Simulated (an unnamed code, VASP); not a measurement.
# Two plane-wave programs on RbOs

```
CELL_PARAMETERS angstrom
6.06155 0.00000 0.00000
-3.03077 5.24946 0.00000
0.00000 0.00000 4.89057
ATOMIC_POSITIONS crystal
Rb 0.50000 0.00000 0.00000
Rb 0.50000 0.50000 0.00000
Rb 0.00000 0.50000 0.00000
Os 0.00000 0.00000 0.00000
Os 0.33333 0.66667 0.50000
Os 0.66667 0.33333 0.50000
```

Alike in both runs: task relaxation of cell and atoms; functional PBE; k mesh 3 × 3 × 4; occupations gaussian, width 0.1 eV; no spin polarisation.

```csv
,VASP,unnamed code
version,VASP 6.6.1,unnamed code
potentials or method,"VASP PAW PBE potentials, release 64 (Rb_sv, Os), cutoff 600 eV","scalar-relativistic, plane waves, PAW"
valence electrons in the cell,51,75
```

VASP gave:

- gap on the k mesh at the Fermi level, each at its own relaxed structure (eV): none
- relaxed volume (Å³/atom): 33.42
- relaxed length of the cell vector where the two differ most in proportion (Å): 6.279

**Question.** Estimate the unnamed code's values.

**Answer.** gap on the k mesh at the Fermi level, each at its own relaxed structure (eV): none; relaxed volume (Å³/atom): 32.74; relaxed length of the cell vector where the two differ most in proportion (Å): 6.231.

A gap of «none» marks a metal or a gap that the smearing closes. VASP's potentials hold 51 valence electrons a cell and the unnamed code's 75, so a difference there can come from the potentials and not from the codes.

The k mesh is coarse, so the values compare programs but aren't converged. Spin-orbit coupling is off throughout. Noted on VASP's run: the volume moved by over 15 %.

Cost of the runs:

|  | VASP | unnamed code |
| --- | --- | --- |
| wall time | not given | 38 s |
| run on | 1 core | 1 thread |
| processor | Intel Xeon 6975P-C (Granite Rapids) | Arm Neoverse V1 |
| launch command | `mpirun -np 1 vasp_std > vasp.out` | `dft run input.yaml --threads 1 --pin off --max-ram 2560MiB --backend cpu --events-out ev --progress --plain --runs-dir out` |

Each time is that of a single run on a shared host, so it is rough. The unnamed code's time covers its whole relaxation, of 8 steps. The unnamed code was a development build. These times show the scale of the cost.
